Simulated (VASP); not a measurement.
# W2Cl (R-3m) in VASP: single point with PBE

Aim: the single point of W2Cl with PBE.

All numbers are computed with VASP 6.6.1; they aren't measurements. Logs are shortened: lines on timing, memory, paths and dates and some standing lists are left out, and cuts for length are marked.

## 1. The cell of the first run

It takes space group R-3m (No. 166, trigonal). The conventional cell has a = 3.578 Å, b = 3.578 Å, c = 16.211 Å, α = 90.00°, β = 90.00°, γ = 120.00°. Within 3.6 Å of W (site symmetry 3m) lie 3 Cl at 2.47 Å and 12 W at 3.40 to 3.58 Å. Cl (site symmetry -3m) has 6 W at 2.47 Å within 3.3 Å.

## 2. Single point, PBE, collinear spin, zero start

File INCAR:

```
SYSTEM = W2Cl
PREC     = Accurate       ! precision mode
ENCUT    = 500            ! plane-wave cutoff, eV
EDIFF    = 1E-6           ! SCF threshold, eV
ISMEAR   = 0              ! smearing method
SIGMA    = 0.1            ! smearing width, eV
LREAL    = .FALSE.        ! projectors in reciprocal space
LASPH    = .TRUE.         ! aspherical terms in the spheres
NELM     = 200            ! most SCF steps
ALGO     = Normal         ! electronic algorithm
ISIF     = 2              ! what is computed and relaxed
LWAVE    = .FALSE.        ! write WAVECAR
LCHARG   = .TRUE.         ! write CHGCAR
ISPIN    = 2              ! spin polarisation
MAGMOM   = 0 0 0          ! initial moments
LORBIT   = 11             ! projections on sites
LMAXMIX  = 4              ! l up to which the mixer works
GGA      = PE             ! functional
LELF     = .TRUE.         ! ELF
LVHAR    = .TRUE.       
NBANDS   = 28             ! bands
GGA_COMPAT= .FALSE.
```

File KPOINTS:

```
Automatic mesh
0
G
  6 6 6
  0 0 0
```

File POSCAR:

```
W2Cl
1.0
    1.7891845789      1.0329861983      5.4037951248
   -1.7891845789      1.0329861983      5.4037951248
    0.0000000000     -2.0659723965      5.4037951248
W Cl
2 1
Direct
    0.7500000000      0.7500000000      0.7500000000
    0.2500000000      0.2500000000      0.2500000000
    0.0000000000      0.0000000000      0.0000000000
```

Potentials or basis: VASP PAW PBE potentials, release 64 (W_sv, Cl).

On the command line:

```
$ cat potpaw_PBE.64/W_sv/POTCAR potpaw_PBE.64/Cl/POTCAR > POTCAR
$ mpirun -np 1 vasp_std > vasp.out
```

OUTCAR:

```text
SYSTEM = W2Cl
   PREC = Accurate
   ENCUT = 500
   EDIFF = 1E-6
   ISMEAR = 0
   LREAL = .FALSE.
   LASPH = .TRUE.
   NELM = 200
   ISIF = 2
   ISPIN = 2
   LORBIT = 11
   GGA = PE

 ion  position               nearest neighbor table
   1  0.750  0.750  0.750-   3 2.47   3 2.47   3 2.47   2 3.40   2 3.40   2 3.40   2 3.40   2 3.40
                             2 3.40
   2  0.250  0.250  0.250-   3 2.47   3 2.47   3 2.47   1 3.40   1 3.40   1 3.40   1 3.40   1 3.40
                             1 3.40
   3  0.000  0.000  0.000-   1 2.47   1 2.47   2 2.47   2 2.47   1 2.47   2 2.47

  LATTYP: Found a trigonal (rhomboedric) cell.
 ALAT       =     5.7852609011
 COS(alpha) =     0.8087090652

  Lattice vectors:

 A1 = (   1.7891845789,   1.0329861983,   5.4037951248)
 A2 = (  -1.7891845789,   1.0329861983,   5.4037951248)
 A3 = (   0.0000000000,  -2.0659723965,   5.4037951248)

Analysis of symmetry for initial positions (statically):
=====================================================================
 Subroutine PRICEL returns:
 Original cell was already a primitive cell.

 Routine SETGRP: Setting up the symmetry group for a
 trigonal (rhombohedral) supercell.

 Subroutine GETGRP returns: Found 12 space group operations
 (whereof 12 operations were pure point group operations)
 out of a pool of 12 trial point group operations.

The static configuration has the point symmetry D_3d.

Analysis of symmetry for dynamics (positions and initial velocities):
=====================================================================
 Subroutine PRICEL returns:
 Original cell was already a primitive cell.

 Routine SETGRP: Setting up the symmetry group for a
 trigonal (rhombohedral) supercell.

 Subroutine GETGRP returns: Found 12 space group operations
 (whereof 12 operations were pure point group operations)
 out of a pool of 12 trial point group operations.

The dynamic configuration has the point symmetry D_3d.

Analysis of structural, dynamic, and magnetic symmetry:
=====================================================================
 Subroutine PRICEL returns:
 Original cell was already a primitive cell.

 Routine SETGRP: Setting up the symmetry group for a
 trigonal (rhombohedral) supercell.

 Subroutine GETGRP returns: Found 12 space group operations
 (whereof 12 operations were pure point group operations)
 out of a pool of 12 trial point group operations.

The overall configuration has the point symmetry D_3d.

 Subroutine INISYM returns: Found 12 space group operations
 (whereof 12 operations are pure point group operations),
 and found     1 'primitive' translations

----------------------------------------------------------------------------------------

                                     Primitive cell

  volume of cell :      59.9239

  direct lattice vectors                    reciprocal lattice vectors
     1.789184579  1.032986198  5.403795125     0.279456913  0.161344524  0.061685043
    -1.789184579  1.032986198  5.403795125    -0.279456913  0.161344524  0.061685043
     0.000000000 -2.065972396  5.403795125     0.000000000 -0.322689048  0.061685043

  length of vectors
     5.785260901  5.785260901  5.785260901     0.328531987  0.328531987  0.328531987

  position of ions in fractional coordinates (direct lattice)
     0.750000000  0.750000000  0.750000000
     0.250000000  0.250000000  0.250000000
     0.000000000  0.000000000  0.000000000

  ion indices of the primitive-cell ions
   primitive index   ion index
                 1           1
                 2           2
                 3           3

----------------------------------------------------------------------------------------

 KPOINTS: Automatic mesh

Automatic generation of k-mesh.
 Grid dimensions read from file:
 generate k-points for:    6    6    6

 Generating k-lattice:

  Cartesian coordinates                     Fractional coordinates (reciprocal lattice)
     0.046576152  0.026890754  0.010280840     0.166666667  0.000000000  0.000000000
    -0.046576152  0.026890754  0.010280840     0.000000000  0.166666667  0.000000000
     0.000000000 -0.053781508  0.010280840    -0.000000000 -0.000000000  0.166666667

  Length of vectors
     0.054755331  0.054755331  0.054755331

  Shift w.r.t. Gamma in fractional coordinates (k-lattice)
     0.000000000  0.000000000  0.000000000

 Subroutine IBZKPT returns following result:
 ===========================================

 Found     32 irreducible k-points:

 Following reciprocal coordinates:
            Coordinates               Weight
  0.000000  0.000000  0.000000      1.000000
  0.166667 -0.000000 -0.000000      6.000000
  0.333333 -0.000000  0.000000      6.000000
  0.500000 -0.000000  0.000000      3.000000
  0.166667  0.166667  0.000000      6.000000
  0.333333  0.166667  0.000000     12.000000
[... 16 lines left out ...]
  0.500000  0.500000  0.166667      6.000000
 -0.333333  0.500000  0.166667     12.000000
 [... further k-points ...]
   k-points           NKPTS =     32   k-points in BZ     NKDIM =     32   number of bands    NBANDS=     28
   number of dos      NEDOS =    301   number of ions     NIONS =      3
   total plane-waves  NPLWV =  74088
   dimension x,y,z NGX =    42 NGY =   42 NGZ =   42
   dimension x,y,z NGXF=    84 NGYF=   84 NGZF=   84
   ions per type =               2   1
   NGX,Y,Z   is equivalent  to a cutoff of  12.07, 12.07, 12.07 a.u.
   NGXF,Y,Z  is equivalent  to a cutoff of  24.14, 24.14, 24.14 a.u.
 SYSTEM =  W2Cl
   PREC   = accura    normal or accurate (medium, high low for compatibility)
   ISTART =      0    job   : 0-new  1-cont  2-samecut
   ICHARG =      2    charge: 1-file 2-atom 10-const
   ISPIN  =      2    spin polarized calculation?
   LNONCOLLINEAR =      F non collinear calculations
   LSORBIT =      F    spin-orbit coupling
   LASPH  =      T    aspherical Exc in radial PAW
   ENCUT  =  500.0 eV  36.75 Ry    6.06 a.u.  10.55 10.55 10.55*2*pi/ulx,y,z
   NELM   =    200;   NELMIN=  2; NELMDL= -5     # of ELM steps
   EDIFF  = 0.1E-05   stopping-criterion for ELM
   LREAL  =      F    real-space projection
[... 7 lines left out ...]
   TEBEG  =    0.0;   TEEND  =   0.0 temperature during run
   PSTRESS=    0.0 pullay stress
   NELECT =      35.0000    total number of electrons
   NUPDOWN=      -1.0000    fix difference up-down
   EMIN   =  10.00;   EMAX   =-10.00  energy-range for DOS
   EFERMI =   0.00;   METHOD = LEGACY
   ISMEAR =     0;   SIGMA  =   0.10  broadening in eV -4-tet -1-fermi 0-gaus
   EFERMI_NEDOS =   21; number of points for ismear=-14 and -15
   IALGO  =     38    algorithm
   IMIX   =      4    mixing-type and parameters
     AMIX     =   0.40;   BMIX     =  1.00
     AMIX_MAG =   1.60;   BMIX_MAG =  1.00
  volume/ion in A,a.u.               =      19.97       134.80
  Fermi-wavevector in a.u.,A,eV,Ry     =   1.368456  2.586007 25.479256  1.872672
  Thomas-Fermi vector in A             =   2.494419
   LORBIT       =     11    0 simple, 1 ext, 2 COOP (PROOUT), +10 PAW based schemes
   GGA     = PE    functional components
   LHFCALC =     F    Hartree Fock is set to
   AEXX    =    0.0000 exact exchange contribution
   IVDW    =     0    specifies the selected vdW correction
   LEPSILON=     F    determine dielectric tensor
   LRPA    =     F    only Hartree local field effects (RPA)
 spin polarized calculation
 Gauss-broadening in eV      SIGMA  =   0.10
  energy-cutoff  :      500.00
  volume of cell :       59.92
 maximum number of plane-waves:      1553
   NGX = 21   NGY = 21   NGZ = 21

 number of electron      35.0000003 magnetization       0.0000019

 number of electron      35.0000003 magnetization      -0.0000016

 Free energy of the ion-electron system (eV)
  ---------------------------------------------------
  ext. energy  EPLUGINS =         0.00000000
  ---------------------------------------------------
  free energy    TOTEN  =       -20.82283818 eV

  energy without entropy =      -20.80189690  energy(sigma->0) =      -20.81236754

 E-fermi :   8.0793     XC(G=0): -11.4958

 val. band max:        8.0753978571   @ k =  -0.3333   0.3333   0.1667
 cond. band min:       8.0811161929   @ k =   0.3333  -0.0000   0.0000
 fundamental gap:      0.0057183358
 Fermi energy:         8.0792810566

 spin component 1

 k-point     1 :       0.0000    0.0000    0.0000
  band No.  band energies     occupation
      1     -66.6899      1.00000
      2     -66.6811      1.00000
      3     -30.9298      1.00000
      4     -30.8517      1.00000
      5     -30.8517      1.00000
      6     -30.8208      1.00000
[... 20 lines left out ...]
     27      15.9476      0.00000
     28      17.5869      0.00000

 k-point     2 :       0.1667   -0.0000   -0.0000
  band No.  band energies     occupation
      1     -66.6887      1.00000
      2     -66.6811      1.00000
      3     -30.9149      1.00000
      4     -30.8718      1.00000
      5     -30.8554      1.00000
      6     -30.8446      1.00000
[... 20 lines left out ...]
     27      16.1895      0.00000
     28      18.1819      0.00000

 k-point     3 :       0.3333   -0.0000    0.0000
  band No.  band energies     occupation
      1     -66.6857      1.00000
      2     -66.6813      1.00000
      3     -30.9165      1.00000
      4     -30.9003      1.00000
      5     -30.8630      1.00000
      6     -30.8619      1.00000
[... 616 lines left out ...]
      3     -30.9424      1.00000
      4     -30.9166      1.00000
      5     -30.8761      1.00000
      6     -30.8290      1.00000
[... 20 lines left out ...]
     27      16.6213      0.00000
     28      16.7242      0.00000

 k-point    24 :      -0.3333    0.5000    0.1667
  band No.  band energies     occupation
      1     -66.6836      1.00000
      2     -66.6821      1.00000
      3     -30.9537      1.00000
      4     -30.9263      1.00000
      5     -30.8858      1.00000
      6     -30.8501      1.00000
[... 20 lines left out ...]
     27      15.4859      0.00000
     28      16.2398      0.00000

 [... further k-points ...]

 spin component 2

 k-point     1 :       0.0000    0.0000    0.0000
  band No.  band energies     occupation
      1     -66.6899      1.00000
      2     -66.6811      1.00000
      3     -30.9298      1.00000
      4     -30.8517      1.00000
      5     -30.8517      1.00000
      6     -30.8207      1.00000
[... 20 lines left out ...]
     27      15.9476      0.00000
     28      17.5870      0.00000

 k-point     2 :       0.1667   -0.0000   -0.0000
  band No.  band energies     occupation
      1     -66.6887      1.00000
      2     -66.6811      1.00000
      3     -30.9149      1.00000
      4     -30.8718      1.00000
      5     -30.8554      1.00000
      6     -30.8446      1.00000
[... 20 lines left out ...]
     27      16.1895      0.00000
     28      18.1819      0.00000

 k-point     3 :       0.3333   -0.0000    0.0000
  band No.  band energies     occupation
      1     -66.6857      1.00000
      2     -66.6813      1.00000
      3     -30.9165      1.00000
      4     -30.9003      1.00000
      5     -30.8630      1.00000
      6     -30.8619      1.00000
[... 616 lines left out ...]
      3     -30.9424      1.00000
      4     -30.9166      1.00000
      5     -30.8761      1.00000
      6     -30.8290      1.00000
[... 20 lines left out ...]
     27      16.6213      0.00000
     28      16.7242      0.00000

 k-point    24 :      -0.3333    0.5000    0.1667
  band No.  band energies     occupation
      1     -66.6836      1.00000
      2     -66.6821      1.00000
      3     -30.9537      1.00000
      4     -30.9263      1.00000
      5     -30.8858      1.00000
      6     -30.8501      1.00000
[... 20 lines left out ...]
     27      15.4859      0.00000
     28      16.2398      0.00000

 [... further k-points ...]
[... 5 lines left out ...]
  --------------------------------------------------------------------------------------
  -------------------------------------------------------------------------------------
  Total       -7.0703558     -7.0703558    -10.8559485      0.0000000     -0.0000000      0.0000000
  in kB     -189.0392826   -189.0392826   -290.2542362      0.0000000     -0.0000000      0.0000000
  external PRESSURE =    -222.7776005 kB  Pullay stress =       0.0000000 kB

 VOLUME and BASIS-vectors are now :
 -----------------------------------------------------------------------------
  energy-cutoff  :      500.00
  volume of cell :       59.92
      direct lattice vectors                 reciprocal lattice vectors
     1.789184579  1.032986198  5.403795125     0.279456913  0.161344524  0.061685043
    -1.789184579  1.032986198  5.403795125    -0.279456913  0.161344524  0.061685043
     0.000000000 -2.065972396  5.403795125     0.000000000 -0.322689048  0.061685043

 POSITION                                       TOTAL-FORCE (eV/Angst)
 -----------------------------------------------------------------------------------
      0.00000      0.00000     12.15854         0.000000      0.000000      1.618899
      0.00000      0.00000      4.05285         0.000000     -0.000000     -1.618899
      0.00000      0.00000      0.00000        -0.000000     -0.000000      0.000000
 -----------------------------------------------------------------------------------
    total drift:                                0.000000      0.000000     -0.000000

  FREE ENERGIE OF THE ION-ELECTRON SYSTEM (eV)
  ---------------------------------------------------
  free  energy   TOTEN  =       -20.8228381804 eV

  energy  without entropy=      -20.8018968962  energy(sigma->0) =      -20.81236754

 total charge

# of ion       s       p       d       tot
------------------------------------------
    1        2.266   6.111   3.320  11.697
    2        2.266   6.111   3.320  11.697
    3        1.589   3.395   0.000   4.984
--------------------------------------------------
tot          6.122  15.616   6.641  28.379

 magnetization (x)

# of ion       s       p       d       tot
------------------------------------------
    1       -0.000  -0.000  -0.000  -0.000
    2       -0.000  -0.000  -0.000  -0.000
    3        0.000   0.000   0.000   0.000
--------------------------------------------------
tot          0.000   0.000  -0.000   0.000
```

Run time: 3.4 min. Hardware: 1 thread of Intel Xeon 8481C, shared host; peak memory 0.35 GiB.

What came out:

```yaml
Free_energy: -20.8228 eV
Pressure: -22.3 GPa
Largest_force: 1.619 eV/Å
Net_moment: 0.00 μB per cell
Valence_electrons_inside_the_program's_atomic_spheres: W 11.70; Cl 4.98
```

Forces on the atoms (eV/Å):
```
W    0.000  0.000  1.619
W    0.000  0.000 -1.619
Cl   0.000  0.000  0.000
```

Caveat: the stress differs along the axes, from -29 to -19 GPa; no moment was typed at the start, so none could form; spin-orbit coupling is left out, which moves the levels of the heavy elements; forces of over 1 eV/Å act on the atoms, so gaps and moduli don't describe the material at rest.
